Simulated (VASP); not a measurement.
Input of a VASP 6.6.1 run:

INCAR

```
SYSTEM = Mn
ALGO = Normal ; EDIFF = 1E-7
EDIFFG = -0.01 ; ENCUT = 600
GGA = PS ; IBRION = 2
ISIF = 3 ; ISMEAR = 0
LASPH = .True. ; LCHARG = .False.
LREAL = .False. ; LWAVE = .False.
NELM = 60 ; NSW = 100
PREC = Accurate ; SIGMA = 0.1
```

Contents of KPOINTS:

```
k-points
0
Gamma
  28 28 28
  0 0 0
```

Contents of POSCAR:

```
Mn
1.0
    0.0000000000      1.7300135197      1.7300135197
    1.7300135197      0.0000000000      1.7300135197
    1.7300135197      1.7300135197      0.0000000000
Mn
1
Direct
    0.0000000000      0.0000000000      0.0000000000
```

Potentials or basis: VASP PAW PBE potentials, release 64 (Mn_pv).

Run with:

```bash
$ cat potpaw_PBE.64/Mn_pv/POTCAR > POTCAR
$ mpirun -np 1 vasp_std > vasp.out
```

Problem. Estimate the band gap on the k mesh.

Solution. Zero (an odd number of electrons rules out a gap without spin polarisation).

Problem. Estimate the space group after relaxing (to 0.1 Å).

Solution. Fm-3m (No. 225).

Final structure:
```
Mn
1.0
     0.00000    1.72972    1.72972
     1.72972    0.00000    1.72972
     1.72972    1.72972    0.00000
Mn
1
Direct
  0.00000 0.00000 0.00000
```

Caveat: the run has no spin polarisation. Spin polarisation is off, so any magnetic state and its effect on volume and gap are missing.

Time and hardware: the PBEsol cell relaxation behind this took 50 s on one MPI rank of Intel Xeon 6975P-C (Granite Rapids). The host was shared with other jobs, which can slow a run.
